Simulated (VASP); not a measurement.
Wanted: the native input for a VASP 6.6.1 run.

| Quantity | Value |
| --- | --- |
| Task | single point |
| Functional | PBEsol |
| Potentials or basis | VASP PAW PBE potentials, release 64 (In_d, Ga_d, N) |
| Cutoff | 600 eV |
| k mesh | 9 × 9 × 4 |
| Occupations | gaussian, width 0.05 eV |
| Spin | no spin polarisation |
| Dipole correction | no |
| Further INCAR settings | ALGO = Normal; EDIFF = 1e-06; NBANDS = 46 |

The structure of InGa3N4 lies in POSCAR:

```
InGa3N4
1.0
    3.2642268246      0.0000000000      0.0000000000
   -1.6321134123      2.8269033538      0.0000000000
    0.0000000000      0.0000000000     10.7145263962
In Ga N
1 3 4
Direct
    0.0000000000      0.0000000000      0.9978541489
    0.6666666667      0.3333333333      0.2593606317
    0.6666666667      0.3333333333      0.7380102985
    0.0000000000      0.0000000000      0.4985443663
    0.6666666667      0.3333333333      0.0798560075
    0.6666666667      0.3333333333      0.5561033219
    0.0000000000      0.0000000000      0.3167123545
    0.0000000000      0.0000000000      0.7953598706
```

One way to write it, as run:

INCAR

```
SYSTEM = InGa3N4
ALGO     = Normal         ! electronic algorithm
EDIFF    = 1E-6           ! SCF threshold, eV
ENCUT    = 600            ! plane-wave cutoff, eV
GGA      = PS             ! functional
GGA_COMPAT= .FALSE.      
ISIF     = 2              ! what is computed and relaxed
ISMEAR   = 0              ! smearing method
LASPH    = .TRUE.         ! aspherical terms in the spheres
LCHARG   = .FALSE.        ! write CHGCAR
LREAL    = .FALSE.        ! projectors in reciprocal space
LWAVE    = .FALSE.        ! write WAVECAR
NBANDS   = 46             ! bands
NELM     = 120            ! most SCF steps
PREC     = Accurate       ! precision mode
SIGMA    = 0.05           ! smearing width, eV
```

KPOINTS

```
k-points
0
G
  9 9 4
  0 0 0
```

Potentials or basis: VASP PAW PBE potentials, release 64 (In_d, Ga_d, N).

Run with:

```sh
$ cat potpaw_PBE.64/In_d/POTCAR potpaw_PBE.64/Ga_d/POTCAR potpaw_PBE.64/N/POTCAR > POTCAR
$ mpirun -np 1 vasp_std > vasp.out
```

Results of the run:

| Property | Result |
| --- | --- |
| Pressure | -0.2 GPa |
| Largest force | 0.023 eV/Å |
| Band gap on the k mesh | 0.67 eV |

Caveat: semilocal functionals underestimate gaps, and a narrow one can read as zero; the PAW data sets were made with another functional, which shifts forces and pressure a little; spin-orbit coupling is left out, which moves the levels of the heavy elements.

Wall time 7.6 min on 1 thread of Oxide Virtual Turin-like Processor, on a shared host, peak memory 0.35 GiB.
